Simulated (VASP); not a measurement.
Input of a VASP 6.6.1 run:

INCAR

```
PREC = Accurate
ENCUT = 600
EDIFF = 1E-6
ISMEAR = 0
SIGMA = 0.15
LREAL = F
LASPH = T
NELM = 120
ALGO = Normal
ISIF = 2
LWAVE = F
LCHARG = T
GGA = PE
LELF = T
LVHAR = T
NBANDS = 31
GGA_COMPAT = F
```

The input KPOINTS:

```
regular mesh
0
Gamma
  3 3 4
```

File POSCAR:

```
Ta2SiO3
1.0
    3.2394971378     -4.7413628865      0.0000000000
    3.2394971378      4.7413628865      0.0000000000
    0.0000000000      0.0000000000      3.3722468660
Ta Si O
2 1 3
Direct
    0.0000000000      0.5000000000      0.0000000000
    0.5000000000      0.0000000000      0.0000000000
    0.5000000000      0.5000000000      0.0000000000
    0.5000000000      0.5000000000      0.5000000000
    0.1423154037      0.8576845963      0.0000000000
    0.8576845963      0.1423154037      0.0000000000
```

Potentials or basis: VASP PAW PBE potentials, release 64 (Ta_pv, Si, O).

The run is started by

```sh
$ cat potpaw_PBE.64/Ta_pv/POTCAR potpaw_PBE.64/Si/POTCAR potpaw_PBE.64/O/POTCAR > POTCAR
$ mpirun -np 1 vasp_std > vasp.out
```

(1) Predict the band gap on the k mesh.

(2) Estimate the largest force.

(3) What does it give for the pressure?

## Answers

(1) zero (bands 22 and 23 overlap by 0.49 eV).

(2) 0.108 eV/Å.

(3) 0.2 GPa.

Caveat: the k points lie up to 0.47 Å⁻¹ apart; spin-orbit coupling is left out, which moves the levels of the heavy elements.

Timing: the PBE single point behind this (6 atoms in its input) took 31 s on one MPI rank of Intel Xeon 8481C. The host was shared, so the time is rough.
